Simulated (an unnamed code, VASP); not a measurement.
# One calculation of Cu, two programs

File INCAR:

```
PREC = Accurate
ENCUT = 520
EDIFF = 1E-6
ISMEAR = 0
SIGMA = 0.1
LREAL = False
LASPH = True
NELM = 60
ALGO = Normal
ISIF = 2
LWAVE = False
LCHARG = True
LDIPOL = True
IDIPOL = 3
DIPOL = 0.5 0.5 0.496
GGA = PS
LELF = True
LVHAR = True
LVACPOTAV = True
NBANDS = 48
```

KPOINTS

```
Automatic mesh
0
Gamma
  19 19 1
```

POSCAR

```
Cu
1.0
    2.5561910100      0.0000000000      0.0000000000
    0.0000000000      2.5561910100      0.0000000000
    0.0000000000      0.0000000000     27.8450000288
Cu
7
Direct
    0.5000000000      0.5000000000      0.3052612674
    0.0000000000      0.0000000000      0.3701741817
    0.5000000000      0.5000000000      0.4350870857
    0.0000000000      0.0000000000      0.4976385001
    0.5000000000      0.5000000000      0.5603034545
    0.0000000000      0.0000000000      0.6231968687
    0.5000000000      0.5000000000      0.6835136829
```

Input for the unnamed code:

```yaml
crystal:
  lattice:
    - [2.55619101, 0.0, 0.0]
    - [0.0, 2.55619101, 0.0]
    - [0.0, 0.0, 27.8450000288]
  atoms:
    - { symbol: Cu, position: [0.5, 0.5, 0.3052612674] }
    - { symbol: Cu, position: [0.0, 0.0, 0.3701741817] }
    - { symbol: Cu, position: [0.5, 0.5, 0.4350870857] }
    - { symbol: Cu, position: [0.0, 0.0, 0.4976385001] }
    - { symbol: Cu, position: [0.5, 0.5, 0.5603034545] }
    - { symbol: Cu, position: [0.0, 0.0, 0.6231968687] }
    - { symbol: Cu, position: [0.5, 0.5, 0.6835136829] }
basis:
  ecutwfc: 420.0
  fft_grid_basis: typed
kpoints:
  mp_grid: { grid: [19, 19, 1] }
hamiltonian:
  xc: pbesol
  pseudopotentials: { kind: paw }
scf:
  occupations: { method: gaussian, width: 0.1 }
output:
  forces: true
  eigenvalues: true
  band_densities:
    - { e_range: [-2.0, -1.0] }
    - { e_range: [-1.0, -0.5] }
    - { e_range: [-0.5, -0.25] }
    - { e_range: [-0.25, 0.0] }
    - { e_range: [0.0, 0.25] }
    - { e_range: [0.25, 0.5] }
    - { e_range: [0.5, 1.0] }
    - { e_range: [1.0, 1.5] }
  band_residual_tolerance: 1.0e-05
  write_potential: true
  elf: true
  write_density: true
  volumetric_format: npy
efield:
  axis: 3
  dipole_correction: true
  ramp_width: 0.04
checkpoint:
  read: start.run
  write: ck
  compress: false
  write_wavefunctions: false
  write_every: 100000
```

Alike in both runs: task single point; functional PBEsol; k mesh 19 × 19 × 1; occupations gaussian, width 0.1 eV; no spin polarisation.

|  | VASP | unnamed code |
| --- | --- | --- |
| version | VASP 6.6.1 | unnamed code |
| potentials or method | VASP PAW PBE potentials, release 64 (Cu) | scalar-relativistic, plane waves, PAW |
| plane-wave cutoff (eV) | 520 | 420 |
| valence electrons in the cell | 77 | 133 |

|  | VASP | unnamed code | unnamed code less VASP |
| --- | --- | --- | --- |
| gap on the k mesh at the Fermi level (eV) | none | none | - |
| rms of the force components (eV/Å) | 0.122 | 0.127 | +0.0050 |
| work function, face that differs most (eV) | 4.60 | 4.62 | +0.024 |

VASP's potentials were made for PBE, not for PBEsol. Atom by atom the forces differ by 0.010 eV/Å (rms over components). A gap of «none» marks a metal or a gap that the smearing closes. VASP's potentials hold 77 valence electrons a cell and the unnamed code's 133, so a difference there can come from the potentials and not from the codes. The unnamed code's warnings: published levels not confirmed, xc potential rough in thin density.

Cost of the runs:

|  | unnamed code | VASP |
| --- | --- | --- |
| wall time | 40 s | not given |
| run on | 2 threads | 1 core |
| processor | Intel Xeon Platinum 8488C (Sapphire Rapids) | AMD EPYC 9R45 (Zen 5) |
| launch command | `dft run input.yaml --threads 2 --pin off --max-ram 4423MiB --backend cpu --events-out ev --progress --plain --runs-dir out` | `mpirun -np 1 vasp_std > vasp.out` |

Each time is that of a single run on a shared host, so it is rough. A time includes anything else that the run computed. The unnamed code was a development build.
